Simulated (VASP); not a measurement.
A run of VASP 6.6.1 is set up as follows.

INCAR

```
SYSTEM = Al2Ru
ALGO     = Normal         ! electronic algorithm
EDIFF    = 1E-8           ! SCF threshold, eV
ENCUT    = 520            ! plane-wave cutoff, eV
GGA      = PS             ! functional
IBRION   = 8              ! ionic algorithm
ISIF     = 2              ! what is computed and relaxed
ISMEAR   = -1             ! smearing method
KPAR     = 4            
LASPH    = .True.         ! aspherical terms in the spheres
LCHARG   = .False.        ! write CHGCAR
LREAL    = .False.        ! projectors in reciprocal space
LWAVE    = .False.        ! write WAVECAR
NBANDS   = 17             ! bands
NELM     = 100            ! most SCF steps
NSW      = 1              ! ionic steps
PREC     = Accurate       ! precision mode
SIGMA    = 0.15           ! smearing width, eV
```

File KPOINTS:

```
k-points
0
Gamma
  18 18 18
  0 0 0
```

The input POSCAR:

```
Al2Ru
1.0
   -1.5522758510      1.5522758510      4.1760416866
    1.5522758510     -1.5522758510      4.1760416866
    1.5522758510      1.5522758510     -4.1760416866
Al Ru
2 1
Direct
    0.6593868671      0.6593868671      0.0000000000
    0.3406131329      0.3406131329      0.0000000000
    0.0000000000      0.0000000000      0.0000000000
```

Potentials or basis: VASP PAW PBE potentials, release 64 (Al, Ru_pv).

Run with:

```bash
$ cat potpaw_PBE.64/Al/POTCAR potpaw_PBE.64/Ru_pv/POTCAR > POTCAR
$ mpirun -np 4 vasp_std > vasp.out
```

Problem. What does it give for the highest phonon frequency at Γ?

Solution. 456 cm⁻¹.

Phonon frequencies in cm⁻¹ (negative: imaginary):
| q point | frequencies |
| --- | --- |
| (0.000, 0.000, 0.000) | 0 0 0 263 272 272 343 343 456 |

Caveat: the cell stands under pressure or tension, which shifts response properties.

The PBEsol phonon run behind this needed 46 min of wall time on 4 MPI ranks of virtual AMD Turin. The host was shared with other jobs.
